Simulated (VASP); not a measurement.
The system is NaPt2BrO2.

```
Na Pt Br O
1.0
     4.12024    0.00000    0.00000
     0.00000    4.12024    0.00000
     0.00000    0.00000    5.42694
Na Pt Br O
1 2 1 2
Direct
  0.00000 0.00000 0.00000
  0.50000 0.50000 0.22400
  0.50000 0.50000 0.77600
  0.00000 0.00000 0.50000
  0.00000 0.50000 0.50000
  0.50000 0.00000 0.50000
```

The cell was generated, and may not be a known phase.

```yaml
Program: VASP 6.6.1
Task: relaxation of cell and atoms
Functional: PBE
Potentials_or_basis: VASP PAW PBE potentials, release 64 (Na_pv, Pt, Br, O)
Cutoff: 600 eV
k_mesh: 3 × 3 × 2
Occupations: gaussian, width 0.15 eV
Spin: no spin polarisation
```

At the start: pressure 6.8 GPa; volume 15.35 Å³/atom.

How do energy, volume and symmetry change on relaxing?

Over 11 steps the energy falls by 35.4 meV/atom and the volume is 16.64 Å³/atom (+8.4 %); space group P4/mmm (No. 123, to 0.1 Å) before and after.

Step by step:
```
step  energy change (eV)  largest force (eV/Å)  pressure (GPa)  volume (Å³)
   1              0.0000                0.8062            6.78        92.13
   2             -0.1877                0.2670           -0.96       101.04
   3             -0.1931                0.1187           -0.04        99.64
   4             -0.1930                0.1351           -0.14        99.79
   5             -0.1975                0.1435           -0.14        99.80
   6             -0.2087                0.1445           -0.09        99.80
   7             -0.2022                0.1185            0.50        99.73
   8             -0.2117                0.1494            0.03        99.79
   9             -0.2118                0.1468            0.07        99.79
  10             -0.2077                0.3209           -0.34       100.00
  11             -0.2126                0.0023           -0.08        99.85
```

Final structure:
```
Na Pt Br O
1.0
     4.32068    0.00000    0.00000
     0.00000    4.32068    0.00000
     0.00000    0.00000    5.34851
Na Pt Br O
1 2 1 2
Direct
  0.00000 0.00000 0.00000
  0.50000 0.50000 0.22514
  0.50000 0.50000 0.77486
  0.00000 0.00000 0.50000
  0.00000 0.50000 0.50000
  0.50000 0.00000 0.50000
```

Caveat: the k points lie up to 0.59 Å⁻¹ apart in the final cell, too coarse for converged energies and pressures of a metal.

Run time: the PBE cell relaxation behind this (6 atoms in its input) took 5.2 min of wall time on one MPI rank of Intel Xeon (Emerald Rapids). The command was `mpirun -np 1 vasp_std > vasp.out`. The host was shared, so the time is rough.
